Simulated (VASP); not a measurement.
# W3Br (Pm-3n) in VASP: single point with PBE

Aim: the single point of W3Br with PBE.

All numbers are computed with VASP 6.6.1; they aren't measurements. Logs are shortened: lines on timing, memory, paths and dates and some standing lists are left out, and cuts for length are marked.

### Step 1. The cell of the first run

The structure is cubic, space group Pm-3n (No. 223). The conventional cell has a = 5.117 Å, b = 5.117 Å, c = 5.117 Å, α = 90.00°, β = 90.00°, γ = 90.00°. Within 3.4 Å of W (site symmetry -4m2) lie 10 W at 2.56 to 3.13 Å and 4 Br at 2.86 Å. Within 3.8 Å of Br (site symmetry m-3) lie 12 W at 2.86 Å.

### Step 2. Single point, PBE

Contents of INCAR:

```
SYSTEM = W3Br
PREC     = Accurate       ! precision mode
ENCUT    = 500            ! plane-wave cutoff, eV
EDIFF    = 1E-6           ! SCF threshold, eV
ISMEAR   = 0              ! smearing method
SIGMA    = 0.2            ! smearing width, eV
LREAL    = .False.        ! projectors in reciprocal space
LASPH    = .True.         ! aspherical terms in the spheres
NELM     = 120            ! most SCF steps
ALGO     = Normal         ! electronic algorithm
ISIF     = 2              ! what is computed and relaxed
LWAVE    = .False.        ! write WAVECAR
LCHARG   = .False.        ! write CHGCAR
GGA      = PE             ! functional
NBANDS   = 59             ! bands
GGA_COMPAT= .False.
```

Contents of KPOINTS:

```
regular mesh
0
Gamma
  3 3 3
  0 0 0
```

Contents of POSCAR:

```
W3Br
1.0
    5.1170639495      0.0000000000      0.0000000000
    0.0000000000      5.1170639495      0.0000000000
    0.0000000000      0.0000000000      5.1170639495
W Br
6 2
Direct
    0.0000000000      0.5000000000      0.7500000000
    0.0000000000      0.5000000000      0.2500000000
    0.5000000000      0.2500000000      0.0000000000
    0.5000000000      0.7500000000      0.0000000000
    0.2500000000      0.0000000000      0.5000000000
    0.7500000000      0.0000000000      0.5000000000
    0.5000000000      0.5000000000      0.5000000000
    0.0000000000      0.0000000000      0.0000000000
```

Potentials or basis: VASP PAW PBE potentials, release 64 (W_sv, Br).

Launch:

```sh
cat potpaw_PBE.64/W_sv/POTCAR potpaw_PBE.64/Br/POTCAR > POTCAR
mpirun -np 1 vasp_std > vasp.out
```

OUTCAR:

```text
SYSTEM = W3Br
   PREC = Accurate
   ENCUT = 500
   EDIFF = 1E-6
   ISMEAR = 0
   LREAL = .False.
   LASPH = .True.
   NELM = 120
   ISIF = 2
   GGA = PE

 ion  position               nearest neighbor table
   1  0.000  0.500  0.750-   2 2.56   2 2.56   8 2.86   7 2.86   8 2.86   7 2.86   4 3.13   5 3.13
                             5 3.13   6 3.13   6 3.13   3 3.13   4 3.13   3 3.13
   2  0.000  0.500  0.250-   1 2.56   1 2.56   8 2.86   7 2.86   8 2.86   7 2.86   4 3.13   5 3.13
                             5 3.13   6 3.13   6 3.13   3 3.13   4 3.13   3 3.13
   3  0.500  0.250  0.000-   4 2.56   4 2.56   8 2.86   7 2.86   7 2.86   8 2.86   1 3.13   5 3.13
                             6 3.13   5 3.13   6 3.13   1 3.13   2 3.13   2 3.13
   4  0.500  0.750  0.000-   3 2.56   3 2.56   8 2.86   7 2.86   7 2.86   8 2.86   1 3.13   5 3.13
                             6 3.13   5 3.13   6 3.13   1 3.13   2 3.13   2 3.13
   5  0.250  0.000  0.500-   6 2.56   6 2.56   8 2.86   8 2.86   7 2.86   7 2.86   3 3.13   3 3.13
                             4 3.13   4 3.13   1 3.13   2 3.13   1 3.13   2 3.13
   6  0.750  0.000  0.500-   5 2.56   5 2.56   8 2.86   8 2.86   7 2.86   7 2.86   3 3.13   3 3.13
                             4 3.13   4 3.13   1 3.13   2 3.13   1 3.13   2 3.13
   7  0.500  0.500  0.500-   1 2.86   2 2.86   3 2.86   4 2.86   5 2.86   6 2.86   3 2.86   4 2.86
                             5 2.86   6 2.86   1 2.86   2 2.86
   8  0.000  0.000  0.000-   1 2.86   2 2.86   3 2.86   4 2.86   5 2.86   6 2.86   5 2.86   6 2.86
                             1 2.86   2 2.86   3 2.86   4 2.86

  LATTYP: Found a simple cubic cell.
 ALAT       =     5.1170639495

  Lattice vectors:

 A1 = (   5.1170639495,   0.0000000000,   0.0000000000)
 A2 = (   0.0000000000,   5.1170639495,   0.0000000000)
 A3 = (   0.0000000000,   0.0000000000,   5.1170639495)

Analysis of symmetry for initial positions (statically):
=====================================================================
 Subroutine PRICEL returns:
 Original cell was already a primitive cell.

 Routine SETGRP: Setting up the symmetry group for a
 simple cubic supercell.

 Subroutine GETGRP returns: Found 48 space group operations
 (whereof 24 operations were pure point group operations)
 out of a pool of 48 trial point group operations.

The static configuration has the point symmetry T_h .
 The point group associated with its full space group is O_h .

Analysis of symmetry for dynamics (positions and initial velocities):
=====================================================================
 Subroutine PRICEL returns:
 Original cell was already a primitive cell.

 Routine SETGRP: Setting up the symmetry group for a
 simple cubic supercell.

 Subroutine GETGRP returns: Found 48 space group operations
 (whereof 24 operations were pure point group operations)
 out of a pool of 48 trial point group operations.

The dynamic configuration has the point symmetry T_h .
 The point group associated with its full space group is O_h .

 Subroutine INISYM returns: Found 48 space group operations
 (whereof 24 operations are pure point group operations),
 and found     1 'primitive' translations

----------------------------------------------------------------------------------------

                                     Primitive cell

  volume of cell :     133.9870

  direct lattice vectors                    reciprocal lattice vectors
     5.117063950  0.000000000  0.000000000     0.195424566  0.000000000  0.000000000
     0.000000000  5.117063950  0.000000000     0.000000000  0.195424566  0.000000000
     0.000000000  0.000000000  5.117063950     0.000000000  0.000000000  0.195424566

  length of vectors
     5.117063950  5.117063950  5.117063950     0.195424566  0.195424566  0.195424566

  position of ions in fractional coordinates (direct lattice)
     0.000000000  0.500000000  0.750000000
     0.000000000  0.500000000  0.250000000
     0.500000000  0.250000000  0.000000000
     0.500000000  0.750000000  0.000000000
     0.250000000  0.000000000  0.500000000
     0.750000000  0.000000000  0.500000000
     0.500000000  0.500000000  0.500000000
     0.000000000  0.000000000  0.000000000

  ion indices of the primitive-cell ions
   primitive index   ion index
                 1           1
                 2           2
                 3           3
                 4           4
                 5           5
                 6           6
                 7           7
                 8           8

----------------------------------------------------------------------------------------

 KPOINTS: regular mesh

Automatic generation of k-mesh.
 Grid dimensions read from file:
 generate k-points for:    3    3    3

 Generating k-lattice:

  Cartesian coordinates                     Fractional coordinates (reciprocal lattice)
     0.065141522  0.000000000  0.000000000     0.333333333  0.000000000  0.000000000
     0.000000000  0.065141522  0.000000000     0.000000000  0.333333333  0.000000000
     0.000000000  0.000000000  0.065141522     0.000000000  0.000000000  0.333333333

  Length of vectors
     0.065141522  0.065141522  0.065141522

  Shift w.r.t. Gamma in fractional coordinates (k-lattice)
     0.000000000  0.000000000  0.000000000

 Subroutine IBZKPT returns following result:
 ===========================================

 Found      4 irreducible k-points:

 Following reciprocal coordinates:
            Coordinates               Weight
  0.000000  0.000000  0.000000      1.000000
  0.333333  0.000000  0.000000      6.000000
  0.333333  0.333333  0.000000     12.000000
  0.333333  0.333333  0.333333      8.000000
   k-points           NKPTS =      4   k-points in BZ     NKDIM =      4   number of bands    NBANDS=     59
   number of dos      NEDOS =    301   number of ions     NIONS =      8
   total plane-waves  NPLWV =  64000
   dimension x,y,z NGX =    40 NGY =   40 NGZ =   40
   dimension x,y,z NGXF=    80 NGYF=   80 NGZF=   80
   ions per type =               6   2
   NGX,Y,Z   is equivalent  to a cutoff of  13.00, 13.00, 13.00 a.u.
   NGXF,Y,Z  is equivalent  to a cutoff of  25.99, 25.99, 25.99 a.u.
 SYSTEM =  W3Br
   PREC   = accura    normal or accurate (medium, high low for compatibility)
   ISTART =      0    job   : 0-new  1-cont  2-samecut
   ICHARG =      2    charge: 1-file 2-atom 10-const
   ISPIN  =      1    spin polarized calculation?
   LNONCOLLINEAR =      F non collinear calculations
   LSORBIT =      F    spin-orbit coupling
   LASPH  =      T    aspherical Exc in radial PAW
   ENCUT  =  500.0 eV  36.75 Ry    6.06 a.u.   9.33  9.33  9.33*2*pi/ulx,y,z
   NELM   =    120;   NELMIN=  2; NELMDL= -5     # of ELM steps
   EDIFF  = 0.1E-05   stopping-criterion for ELM
   LREAL  =      F    real-space projection
   EDIFFG = 0.1E-04   stopping-criterion for IOM
   NSW    =      0    number of steps for IOM
   IBRION =     -1    ionic relax: 0-MD 1-quasi-New 2-CG
   NFREE  =      0    steps in history (QN), initial steepest desc. (CG)
   ISIF   =      2    stress and relaxation
   ISYM   =      2    0-nonsym 1-usesym 2-fastsym
   POTIM  = 0.5000    time-step for ionic-motion
   TEBEG  =    0.0;   TEEND  =   0.0 temperature during run
   PSTRESS=    0.0 pullay stress
   NELECT =      98.0000    total number of electrons
   NUPDOWN=      -1.0000    fix difference up-down
   EMIN   =  10.00;   EMAX   =-10.00  energy-range for DOS
   EFERMI =   0.00;   METHOD = LEGACY
   ISMEAR =     0;   SIGMA  =   0.20  broadening in eV -4-tet -1-fermi 0-gaus
   EFERMI_NEDOS =   21; number of points for ismear=-14 and -15
   IALGO  =     38    algorithm
   IMIX   =      4    mixing-type and parameters
     AMIX     =   0.40;   BMIX     =  1.00
     AMIX_MAG =   1.60;   BMIX_MAG =  1.00
  volume/ion in A,a.u.               =      16.75       113.02
  Fermi-wavevector in a.u.,A,eV,Ry     =   1.475014  2.787371 29.601719  2.175665
  Thomas-Fermi vector in A             =   2.589715
   LORBIT       =      0    0 simple, 1 ext, 2 COOP (PROOUT), +10 PAW based schemes
   GGA     = PE    functional components
   LHFCALC =     F    Hartree Fock is set to
   AEXX    =    0.0000 exact exchange contribution
   IVDW    =     0    specifies the selected vdW correction
   LEPSILON=     F    determine dielectric tensor
   LRPA    =     F    only Hartree local field effects (RPA)
 non-spin polarized calculation
 Gauss-broadening in eV      SIGMA  =   0.20
  energy-cutoff  :      500.00
  volume of cell :      133.99
 maximum number of plane-waves:      3422
 NGX is ok and might be reduce to    40

 number of electron      98.0000020 magnetization

 Free energy of the ion-electron system (eV)
  ---------------------------------------------------
  ext. energy  EPLUGINS =         0.00000000
  ---------------------------------------------------
  free energy    TOTEN  =       -70.48336387 eV

  energy without entropy =      -70.32998766  energy(sigma->0) =      -70.40667577

 E-fermi :  10.9382     XC(G=0): -12.8960

 val. band max:       10.8609951480   @ k =   0.3333   0.3333   0.3333
 cond. band min:      11.0060213409   @ k =   0.3333   0.3333   0.0000
 fundamental gap:      0.1450261929
 Fermi energy:        10.9381897340

 k-point     1 :       0.0000    0.0000    0.0000
  band No.  band energies     occupation
      1     -63.7078      2.00000
      2     -63.6782      2.00000
      3     -63.6782      2.00000
      4     -63.5545      2.00000
      5     -63.5545      2.00000
      6     -63.5545      2.00000
[... 51 lines left out ...]
     58      13.1209      0.00000
     59      13.1460      0.00000

 k-point     2 :       0.3333    0.0000    0.0000
  band No.  band energies     occupation
      1     -63.6965      2.00000
      2     -63.6837      2.00000
      3     -63.6514      2.00000
      4     -63.5876      2.00000
      5     -63.5545      2.00000
      6     -63.5545      2.00000
[... 51 lines left out ...]
     58      12.8851      0.00000
     59      12.8853      0.00000

 k-point     3 :       0.3333    0.3333    0.0000
  band No.  band energies     occupation
      1     -63.6895      2.00000
      2     -63.6614      2.00000
      3     -63.6478      2.00000
      4     -63.5902      2.00000
      5     -63.5853      2.00000
      6     -63.5545      2.00000
[... 51 lines left out ...]
     58      12.7965      0.00000
     59      13.0243      0.00000

 k-point     4 :       0.3333    0.3333    0.3333
  band No.  band energies     occupation
      1     -63.6623      2.00000
      2     -63.6514      2.00000
      3     -63.6514      2.00000
      4     -63.5891      2.00000
      5     -63.5891      2.00000
      6     -63.5856      2.00000
[... 51 lines left out ...]
     58      12.8476      0.00000
     59      12.9089      0.00000

------------------------ aborting loop because EDIFF is reached ----------------------------------------

  FORCE on cell =-STRESS in cart. coord.  units (eV):
  Direction    XX          YY          ZZ          XY          YZ          ZX
  --------------------------------------------------------------------------------------
  -------------------------------------------------------------------------------------
  Total        0.2706106      0.2706106      0.2706106     -0.0000000      0.0000000     -0.0000000
  in kB        3.2358830      3.2358830      3.2358830     -0.0000000      0.0000000     -0.0000000
  external PRESSURE =       3.2358830 kB  Pullay stress =       0.0000000 kB

 VOLUME and BASIS-vectors are now :
 -----------------------------------------------------------------------------
  energy-cutoff  :      500.00
  volume of cell :      133.99
      direct lattice vectors                 reciprocal lattice vectors
     5.117063950  0.000000000  0.000000000     0.195424566  0.000000000  0.000000000
     0.000000000  5.117063950  0.000000000     0.000000000  0.195424566  0.000000000
     0.000000000  0.000000000  5.117063950     0.000000000  0.000000000  0.195424566

 POSITION                                       TOTAL-FORCE (eV/Angst)
 -----------------------------------------------------------------------------------
      0.00000      2.55853      3.83780        -0.000000      0.000000     -0.000000
      0.00000      2.55853      1.27927        -0.000000     -0.000000      0.000000
      2.55853      1.27927      0.00000         0.000000      0.000000     -0.000000
      2.55853      3.83780      0.00000        -0.000000      0.000000     -0.000000
      1.27927      0.00000      2.55853        -0.000000      0.000000      0.000000
      3.83780      0.00000      2.55853         0.000000     -0.000000     -0.000000
      2.55853      2.55853      2.55853        -0.000000      0.000000      0.000000
      0.00000      0.00000      0.00000        -0.000000      0.000000      0.000000
 -----------------------------------------------------------------------------------
    total drift:                               -0.000000     -0.000000      0.000000

  FREE ENERGIE OF THE ION-ELECTRON SYSTEM (eV)
  ---------------------------------------------------
  free  energy   TOTEN  =       -70.4833638726 eV

  energy  without entropy=      -70.3299876637  energy(sigma->0) =      -70.40667577
```

Run time: 50 s. Hardware: 1 thread of Intel Xeon 8481C, shared host; peak memory 0.24 GiB.

Results:

| Quantity | Value |
| --- | --- |
| Free energy | -70.4834 eV |
| Pressure | 0.3 GPa |
| Band gap on the k mesh | zero (bands 49 and 50 overlap by 0.82 eV) |

Caveat: the k points lie up to 0.41 Å⁻¹ apart, too coarse for converged energies and pressures of a metal; spin-orbit coupling is left out, which moves the levels of the heavy elements.

The gap in the log of VASP goes by the Fermi energy; the results here count the filled bands.